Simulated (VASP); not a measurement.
Write the native input for VASP 6.6.1 that does the following.

```yaml
Task: relaxation of cell and atoms
Functional: PBE
Potentials_or_basis: VASP PAW PBE potentials, release 64 (Zn, S)
Cutoff: 500 eV
k_mesh: 10 × 10 × 10
Occupations: gaussian, width 0.02 eV
Spin: no spin polarisation
Dipole_correction: no
Further_INCAR_settings: ALGO = Normal; EDIFF = 1e-07; IBRION = 2; EDIFFG = -0.002; NSW = 100; ISIF = 3
```

The structure of ZnS lies in POSCAR:

```
ZnS
1.0
    0.0000000000      2.7020000000      2.7020000000
    2.7020000000      0.0000000000      2.7020000000
    2.7020000000      2.7020000000      0.0000000000
Zn S
1 1
Direct
    0.2500000000      0.2500000000      0.2500000000
    0.0000000000      0.0000000000      0.0000000000
```

These files were run (other wordings do the same):

INCAR

```
SYSTEM = ZnS
PREC = Accurate
ENCUT = 500
EDIFF = 1E-7
ISMEAR = 0
SIGMA = 0.02
LREAL = .FALSE.
LASPH = .TRUE.
NELM = 120
ALGO = Normal
ISIF = 3
LWAVE = .FALSE.
LCHARG = .FALSE.
GGA = PE
IBRION = 2
NSW = 100
EDIFFG = -0.002
GGA_COMPAT = .FALSE.
NELMIN = 4
```

KPOINTS

```
regular mesh
0
G
  10 10 10
  0 0 0
```

Potentials or basis: VASP PAW PBE potentials, release 64 (Zn, S).

Run with:

```console
$ cat potpaw_PBE.64/Zn/POTCAR potpaw_PBE.64/S/POTCAR > POTCAR
$ mpirun -np 1 vasp_std > vasp.out
```

It gave:

```
Relaxed volume                        : 20.20 Å³/atom
Relaxed cell                          : a = 3.852 Å, b = 3.852 Å, c = 3.852 Å, α = 60.00°, β = 60.00°, γ = 60.00°
Space group after relaxing (to 0.1 Å) : F-43m (No. 216)
Energy gained by relaxing             : 2.5 meV/atom
Ionic steps                           : 3
Pressure after relaxing               : 0.0 GPa
Band gap on the k mesh                : 2.01 eV
```

It took 44 s on 1 thread of Intel Xeon 8481C, with other jobs on the host, peak memory 0.17 GiB.
